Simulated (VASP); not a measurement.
# Rh12N in VASP: further runs

The runs below take Rh12N through single point, with PBE.

All numbers are computed with VASP 6.6.1; they aren't measurements. Logs are shortened: lines on timing, memory, paths and dates and some standing lists are left out, and cuts for length are marked.

**1. The cell of the first run**

The cell holds a slab with vacuum, 13 atoms: a = 5.417 Å, b = 5.417 Å, c = 19.797 Å, α = 90.00°, β = 90.00°, γ = 120.00°.

**2. Single point, PBE**

The input, INCAR:

```
ALGO = Normal ; DIPOL = 0.5 0.5 0.323
EDIFF = 1E-6 ; ENCUT = 520
GGA = PE ; IDIPOL = 3
ISIF = 2 ; ISMEAR = 0
LASPH = True ; LCHARG = True
LDIPOL = True ; LELF = True
LREAL = False ; LVACPOTAV = True
LVHAR = True ; LWAVE = False
NBANDS = 104 ; NELM = 80
PREC = Accurate ; SIGMA = 0.1
```

The input, KPOINTS:

```
k-points
0
Gamma
  6 6 1
```

The input, POSCAR:

```
Rh12N
1.0
    5.4165863246      0.0000000000      0.0000000000
   -2.7082931623      4.6909013589      0.0000000000
    0.0000000000      0.0000000000     19.7966118519
Rh N
12 1
Direct
    0.3333333333      0.1666666667      0.2020547773
    0.3333333333      0.6666666667      0.2020547773
    0.8333333333      0.1666666667      0.2020547773
    0.8333333333      0.6666666667      0.2020547773
    0.1666666667      0.3333333333      0.3106031923
    0.1666666667      0.8333333333      0.3106031923
    0.6666666667      0.3333333333      0.3106031923
    0.6666666667      0.8333333333      0.3106031923
    0.0000000000      0.0000000000      0.4190925151
    0.0000000000      0.5000000000      0.4190925151
    0.5000000000      0.0000000000      0.4190925151
    0.5000000000      0.5000000000      0.4190925151
    0.3333333333      0.1666666667      0.4764779080
```

Potentials or basis: VASP PAW PBE potentials, release 64 (Rh_pv, N).

Launch:

```sh
$ cat potpaw_PBE.64/Rh_pv/POTCAR potpaw_PBE.64/N/POTCAR > POTCAR
$ mpirun -np 1 vasp_std > vasp.out
```

OUTCAR:

```text
EDIFF = 1E-6
   ENCUT = 520
   GGA = PE
   ISIF = 2
   ISMEAR = 0
   LASPH = True
   LREAL = False
   NELM = 80
   PREC = Accurate

 ion  position               nearest neighbor table
   1  0.333  0.167  0.202-   5 2.66   7 2.66   6 2.66   3 2.71   3 2.71   2 2.71   2 2.71   4 2.71
                             4 2.71
   2  0.333  0.667  0.202-   6 2.66   8 2.66   5 2.66   4 2.71   4 2.71   3 2.71   1 2.71   1 2.71
                             3 2.71
   3  0.833  0.167  0.202-   7 2.66   5 2.66   8 2.66   1 2.71   1 2.71   2 2.71   4 2.71   4 2.71
                             2 2.71
   4  0.833  0.667  0.202-   8 2.66   6 2.66   7 2.66   2 2.71   2 2.71   1 2.71   3 2.71   3 2.71
                             1 2.71
   5  0.167  0.333  0.311-  12 2.66   9 2.66  10 2.66   1 2.66   3 2.66   2 2.66   7 2.71   7 2.71
                             6 2.71   6 2.71   8 2.71   8 2.71
   6  0.167  0.833  0.311-  11 2.66  10 2.66   9 2.66   2 2.66   4 2.66   1 2.66   8 2.71   8 2.71
                             7 2.71   5 2.71   5 2.71   7 2.71
   7  0.667  0.333  0.311-  10 2.66  11 2.66  12 2.66   3 2.66   1 2.66   4 2.66   5 2.71   5 2.71
                             6 2.71   8 2.71   8 2.71   6 2.71
   8  0.667  0.833  0.311-   9 2.66  12 2.66  11 2.66   4 2.66   2 2.66   3 2.66   6 2.71   6 2.71
                             5 2.71   7 2.71   7 2.71   5 2.71
   9  0.000  0.000  0.419-  13 1.93   8 2.66   5 2.66   6 2.66  11 2.71  11 2.71  10 2.71  10 2.71
                            12 2.71  12 2.71
  10  0.000  0.500  0.419-   7 2.66   6 2.66   5 2.66  12 2.71  12 2.71   9 2.71   9 2.71  11 2.71
                            11 2.71
  11  0.500  0.000  0.419-  13 1.93   6 2.66   7 2.66   8 2.66   9 2.71   9 2.71  10 2.71  12 2.71
                            12 2.71  10 2.71
  12  0.500  0.500  0.419-  13 1.93   5 2.66   8 2.66   7 2.66  10 2.71  10 2.71   9 2.71  11 2.71
                            11 2.71   9 2.71
  13  0.333  0.167  0.476-   9 1.93  12 1.93  11 1.93

  LATTYP: Found a hexagonal cell.
 ALAT       =     5.4165863246
 C/A-ratio  =     3.6548133207

  Lattice vectors:

 A1 = (   5.4165863246,   0.0000000000,   0.0000000000)
 A2 = (  -2.7082931623,   4.6909013589,   0.0000000000)
 A3 = (   0.0000000000,   0.0000000000,  19.7966118519)

Analysis of symmetry for initial positions (statically):
=====================================================================
 Subroutine PRICEL returns:
 Original cell was already a primitive cell.

 Routine SETGRP: Setting up the symmetry group for a
 hexagonal supercell.

 Subroutine GETGRP returns: Found  6 space group operations
 (whereof  2 operations were pure point group operations)
 out of a pool of 24 trial point group operations.

The static configuration has the point symmetry C_1h.
 The point group associated with its full space group is C_3v.

Analysis of symmetry for dynamics (positions and initial velocities):
=====================================================================
 Subroutine PRICEL returns:
 Original cell was already a primitive cell.

 Routine SETGRP: Setting up the symmetry group for a
 hexagonal supercell.

 Subroutine GETGRP returns: Found  6 space group operations
 (whereof  2 operations were pure point group operations)
 out of a pool of 24 trial point group operations.

The dynamic configuration has the point symmetry C_1h.
 The point group associated with its full space group is C_3v.

 Subroutine INISYM returns: Found  6 space group operations
 (whereof  2 operations are pure point group operations),
 and found     1 'primitive' translations

----------------------------------------------------------------------------------------

                                     Primitive cell

  volume of cell :     503.0056

  direct lattice vectors                    reciprocal lattice vectors
     5.416586325  0.000000000  0.000000000     0.184618123  0.106589323  0.000000000
    -2.708293162  4.690901359  0.000000000     0.000000000  0.213178646  0.000000000
     0.000000000  0.000000000 19.796611852     0.000000000  0.000000000  0.050513694

  length of vectors
     5.416586325  5.416586325 19.796611852     0.213178646  0.213178646  0.050513694

  position of ions in fractional coordinates (direct lattice)
     0.333333333  0.166666667  0.202054777
     0.333333333  0.666666667  0.202054777
     0.833333333  0.166666667  0.202054777
     0.833333333  0.666666667  0.202054777
     0.166666667  0.333333333  0.310603192
[... 44 lines left out ...]
     0.000000000  0.000000000  0.000000000

 Subroutine IBZKPT returns following result:
 ===========================================

 Found      7 irreducible k-points:

 Following reciprocal coordinates:
            Coordinates               Weight
  0.000000  0.000000  0.000000      1.000000
  0.166667  0.000000  0.000000      6.000000
  0.333333  0.000000  0.000000      6.000000
  0.500000  0.000000  0.000000      3.000000
  0.166667  0.166667  0.000000      6.000000
  0.333333  0.166667  0.000000     12.000000
  0.333333  0.333333  0.000000      2.000000
   k-points           NKPTS =      7   k-points in BZ     NKDIM =      7   number of bands    NBANDS=    104
   number of dos      NEDOS =    301   number of ions     NIONS =     13
   total plane-waves  NPLWV = 240000
   dimension x,y,z NGX =    40 NGY =   40 NGZ =  150
   dimension x,y,z NGXF=    80 NGYF=   80 NGZF=  300
   ions per type =              12   1
   NGX,Y,Z   is equivalent  to a cutoff of  12.28, 12.28, 12.60 a.u.
   NGXF,Y,Z  is equivalent  to a cutoff of  24.55, 24.55, 25.19 a.u.
 SYSTEM =  unknown system
   PREC   = accura    normal or accurate (medium, high low for compatibility)
   ISTART =      0    job   : 0-new  1-cont  2-samecut
   ICHARG =      2    charge: 1-file 2-atom 10-const
   ISPIN  =      1    spin polarized calculation?
   LNONCOLLINEAR =      F non collinear calculations
   LSORBIT =      F    spin-orbit coupling
   LASPH  =      T    aspherical Exc in radial PAW
   ENCUT  =  520.0 eV  38.22 Ry    6.18 a.u.  10.07 10.07 36.81*2*pi/ulx,y,z
   NELM   =     80;   NELMIN=  2; NELMDL= -5     # of ELM steps
   EDIFF  = 0.1E-05   stopping-criterion for ELM
   LREAL  =      F    real-space projection
   EDIFFG = 0.1E-04   stopping-criterion for IOM
   NSW    =      0    number of steps for IOM
   IBRION =     -1    ionic relax: 0-MD 1-quasi-New 2-CG
   NFREE  =      0    steps in history (QN), initial steepest desc. (CG)
   ISIF   =      2    stress and relaxation
   ISYM   =      2    0-nonsym 1-usesym 2-fastsym
   POTIM  = 0.5000    time-step for ionic-motion
   TEBEG  =    0.0;   TEEND  =   0.0 temperature during run
   PSTRESS=    0.0 pullay stress
   NELECT =     185.0000    total number of electrons
   NUPDOWN=      -1.0000    fix difference up-down
   EMIN   =  10.00;   EMAX   =-10.00  energy-range for DOS
   EFERMI =   0.00;   METHOD = LEGACY
   ISMEAR =     0;   SIGMA  =   0.10  broadening in eV -4-tet -1-fermi 0-gaus
   EFERMI_NEDOS =   21; number of points for ismear=-14 and -15
   IALGO  =     38    algorithm
   IMIX   =      4    mixing-type and parameters
     AMIX     =   0.40;   BMIX     =  1.00
     AMIX_MAG =   1.60;   BMIX_MAG =  1.00
  volume/ion in A,a.u.               =      38.69       261.11
  Fermi-wavevector in a.u.,A,eV,Ry     =   1.172936  2.216528 18.718620  1.375780
  Thomas-Fermi vector in A             =   2.309357
   LORBIT       =      0    0 simple, 1 ext, 2 COOP (PROOUT), +10 PAW based schemes
   GGA     = PE    functional components
   LHFCALC =     F    Hartree Fock is set to
   AEXX    =    0.0000 exact exchange contribution
   IVDW    =     0    specifies the selected vdW correction
   LEPSILON=     F    determine dielectric tensor
   LRPA    =     F    only Hartree local field effects (RPA)
 non-spin polarized calculation
 Gauss-broadening in eV      SIGMA  =   0.10
  energy-cutoff  :      520.00
  volume of cell :      503.01
 maximum number of plane-waves:     13567
   NGX = 21   NGY = 21   NGZ = 73

 dipolmoment           0.000000      0.000000     -0.018212 electrons x Angstroem

 number of electron     185.0000007 magnetization

 dipolmoment           0.000000      0.000000      0.074326 electrons x Angstroem

 Free energy of the ion-electron system (eV)
  ---------------------------------------------------
  ext. energy  EPLUGINS =         0.00000000
  ---------------------------------------------------
  free energy    TOTEN  =       -88.86274472 eV

  energy without entropy =      -88.74594840  energy(sigma->0) =      -88.80434656

 E-fermi :   0.4923     XC(G=0):  -5.6664

 val. band max:        0.4869994817   @ k =   0.3333   0.3333   0.0000
 cond. band min:       0.5302690388   @ k =   0.3333   0.0000   0.0000
 fundamental gap:      0.0432695570
 Fermi energy:         0.4923058990

 k-point     1 :       0.0000    0.0000    0.0000
  band No.  band energies     occupation
      1     -46.7658      2.00000
      2     -46.6157      2.00000
      3     -46.5665      2.00000
      4     -46.5665      2.00000
      5     -46.5186      2.00000
      6     -46.4693      2.00000
[... 738 lines left out ...]
    103       1.2977      0.00000
    104       1.7450      0.00000

------------------------ aborting loop because EDIFF is reached ----------------------------------------

  FORCE on cell =-STRESS in cart. coord.  units (eV):
  Direction    XX          YY          ZZ          XY          YZ          ZX
  --------------------------------------------------------------------------------------
  -------------------------------------------------------------------------------------
  Total       -3.5717572     -3.5717572      6.2727726     -0.0000000      0.0000000      0.0000000
  in kB      -11.3767883    -11.3767883     19.9800830     -0.0000000      0.0000000      0.0000000
  external PRESSURE =      -0.9244979 kB  Pullay stress =       0.0000000 kB

 VOLUME and BASIS-vectors are now :
 -----------------------------------------------------------------------------
  energy-cutoff  :      520.00
  volume of cell :      503.01
      direct lattice vectors                 reciprocal lattice vectors
     5.416586325  0.000000000  0.000000000     0.184618123  0.106589323  0.000000000
    -2.708293162  4.690901359  0.000000000     0.000000000  0.213178646  0.000000000
     0.000000000  0.000000000 19.796611852     0.000000000  0.000000000  0.050513694

 POSITION                                       TOTAL-FORCE (eV/Angst)
 -----------------------------------------------------------------------------------
      1.35415      0.78182      4.00000        -0.000000     -0.000000     -0.077357
     -0.00000      3.12727      4.00000        -0.139297     -0.080423     -0.038713
      4.06244      0.78182      4.00000        -0.000000      0.160846     -0.038713
      2.70829      3.12727      4.00000         0.139297     -0.080423     -0.038713
      0.00000      1.56363      6.14889        -0.205419      0.118599     -0.635195
     -1.35415      3.90908      6.14889        -0.000000     -0.237198     -0.635195
      2.70829      1.56363      6.14889         0.205419      0.118599     -0.635195
      1.35415      3.90908      6.14889        -0.000000     -0.000000     -0.651423
      0.00000      0.00000      8.29661        -0.176662     -0.101996      0.910018
     -1.35415      2.34545      8.29661        -0.000000      0.000000     -0.033444
      2.70829      0.00000      8.29661         0.176662     -0.101996      0.910018
      1.35415      2.34545      8.29661        -0.000000      0.203992      0.910018
      1.35415      0.78182      9.43265        -0.000000      0.000000      0.053895
 -----------------------------------------------------------------------------------
    total drift:                               -0.000004      0.000002      0.000151

  FREE ENERGIE OF THE ION-ELECTRON SYSTEM (eV)
  ---------------------------------------------------
  free  energy   TOTEN  =       -88.8627447170 eV

  energy  without entropy=      -88.7459483959  energy(sigma->0) =      -88.80434656

 vacuum level on the upper side and lower side of the slab         6.112         5.583
```

Wall time 11 min (1 thread of AMD EPYC 7R13 (Zen 3), shared host); peak memory 0.64 GiB.

Results:

| Quantity | Value |
| --- | --- |
| Free energy | -88.8627 eV |
| Largest force | 0.933 eV/Å |
| Band gap on the k mesh | zero (an odd number of electrons rules out a gap without spin polarisation) |

Forces in eV/Å, atoms in the order of the input:
```
Rh   0.000  0.000 -0.077
Rh  -0.139 -0.080 -0.039
Rh   0.000  0.161 -0.039
Rh   0.139 -0.080 -0.039
Rh  -0.205  0.119 -0.635
Rh   0.000 -0.237 -0.635
Rh   0.205  0.119 -0.635
Rh   0.000  0.000 -0.651
Rh  -0.177 -0.102  0.910
Rh   0.000  0.000 -0.033
Rh   0.177 -0.102  0.910
Rh   0.000  0.204  0.910
N    0.000  0.000  0.054
```

Levels at points of the mesh, in eV from the Fermi level:
| k point | band 92 | band 93 | band 94 | band 95 | band 96 | band 97 |
| --- | --- | --- | --- | --- | --- | --- |
| (0.00, 0.00, 0.00) | 0.44 | 0.56 | 0.56 | 0.68 | 0.69 | 0.69 |
| (0.50, 0.00, 0.00) | -0.45 | -0.40 | -0.35 | -0.02 | 0.22 | 0.31 |

**3. Single point, PBE**

The input, INCAR:

```
SYSTEM = Rh12N
PREC = Accurate
ENCUT = 520
EDIFF = 1E-6
ISMEAR = 0
SIGMA = 0.1
LREAL = .False.
LASPH = .True.
NELM = 100
ALGO = Normal
ISIF = 2
LWAVE = .False.
LCHARG = .False.
LDIPOL = .True.
IDIPOL = 3
DIPOL = 0.5 0.5 0.325
GGA = PE
NBANDS = 104
```

The input, KPOINTS:

```
Automatic mesh
0
Gamma
  6 6 1
  0 0 0
```

Changes to POSCAR since step 2:

```diff
@@ -20,2 +20,2 @@
     0.5000000000      0.5000000000      0.4190925151
-    0.3333333333      0.1666666667      0.4764779080
+    0.0000000000      0.0000000000      0.5044219693
```

Potentials or basis: VASP PAW PBE potentials, release 64 (Rh_pv, N).

Launch:

```sh
$ cat potpaw_PBE.64/Rh_pv/POTCAR potpaw_PBE.64/N/POTCAR > POTCAR
$ mpirun -np 1 vasp_std > vasp.out
```

Wall time 19 min (1 thread of AMD EPYC 7R13, shared host); peak memory 0.67 GiB.

The run converged. Its results:

- Free energy: -87.1321 eV
- Largest force: 0.733 eV/Å
- Band gap on the k mesh: zero (an odd number of electrons rules out a gap without spin polarisation)

Forces on the atoms (eV/Å):
```
Rh  -0.035 -0.020  0.005
Rh   0.000  0.000 -0.653
Rh   0.035 -0.020  0.005
Rh   0.000  0.040  0.005
Rh   0.000 -0.018 -0.071
Rh  -0.016  0.009 -0.071
Rh   0.000  0.000  0.025
Rh   0.016  0.009 -0.071
Rh   0.000  0.000  0.733
Rh   0.031  0.018 -0.034
Rh   0.000 -0.036 -0.034
Rh  -0.031  0.018 -0.034
N    0.000  0.000  0.193
```

Levels at points of the mesh, in eV from the Fermi level:
```csv
k point,band 90,band 91,band 92,band 93,band 94,band 95,band 96,band 97,band 98,band 99
"(0.00, 0.00, 0.00)",0.36,0.36,0.43,0.43,0.52,0.53,0.53,0.71,0.71,0.95
"(0.50, 0.00, 0.00)",-0.75,-0.67,-0.40,-0.35,-0.31,-0.25,0.13,0.20,0.30,0.50
```

**4. Single point, PBE**

The input, INCAR:

```
SYSTEM = Rh12N
PREC = Accurate ; ENCUT = 520
EDIFF = 1E-7 ; ISMEAR = 0
SIGMA = 0.1 ; LREAL = .FALSE.
LASPH = .TRUE. ; NELM = 100
ALGO = Normal ; ISIF = 2
LWAVE = .FALSE. ; LCHARG = .FALSE.
LDIPOL = .TRUE. ; IDIPOL = 3
DIPOL = 0.5 0.5 0.323 ; GGA = PE
NBANDS = 104
```

The input, KPOINTS:

```
regular mesh
0
G
  6 6 1
  0 0 0
```

Changes to POSCAR since step 3:

```diff
@@ -20,2 +20,2 @@
     0.5000000000      0.5000000000      0.4190925151
-    0.0000000000      0.0000000000      0.5044219693
+    0.1666666667      0.3333333333      0.4744745287
```

Launch:

```sh
$ cat potpaw_PBE.64/Rh_pv/POTCAR potpaw_PBE.64/N/POTCAR > POTCAR
$ mpirun -np 1 vasp_std > vasp.out
```

Wall time 21 min (1 thread of AMD EPYC 7R13, shared host); peak memory 0.67 GiB.

Results (log left out):

```yaml
Free_energy: -89.1790 eV
Largest_force: 1.310 eV/Å
Band_gap_on_the_k_mesh: zero (an odd number of electrons rules out a gap without spin polarisation)
```

Forces on the atoms (eV/Å):
```
Rh  -0.067  0.038 -0.117
Rh   0.000 -0.077 -0.117
Rh   0.067  0.038 -0.117
Rh   0.000  0.000 -0.042
Rh   0.000  0.000 -1.310
Rh   0.006  0.004 -0.016
Rh   0.000 -0.007 -0.016
Rh  -0.006  0.004 -0.016
Rh   0.000 -0.766  0.621
Rh  -0.664  0.383  0.621
Rh   0.000  0.000 -0.177
Rh   0.664  0.383  0.621
N    0.000  0.000  0.064
```

Levels at points of the mesh, in eV from the Fermi level:
```csv
k point,band 91,band 92,band 93,band 94,band 95,band 96
"(0.00, 0.00, 0.00)",0.33,0.35,0.42,0.46,0.46,0.59
"(0.50, 0.00, 0.00)",-0.65,-0.48,-0.35,-0.34,0.10,0.12
```

**5. Summary**

```csv
cell,gap on the mesh (eV),largest force (eV/Å)
"as given, atomic positions A",none,0.93
"as given, atomic positions B",none,0.73
"as given, atomic positions C",none,1.31
```

Alike in all rows: task single point; level PBE; potentials or basis VASP PAW PBE potentials, release 64 (Rh_pv, N); no spin polarisation; k mesh 6 × 6 × 1; cutoff (eV) 520; smearing gaussian 0.1 eV.

Total energies depend on the potentials used, so only differences within one code and one set of settings carry meaning.

The gap in the log of VASP goes by the Fermi energy; the results here count the filled bands.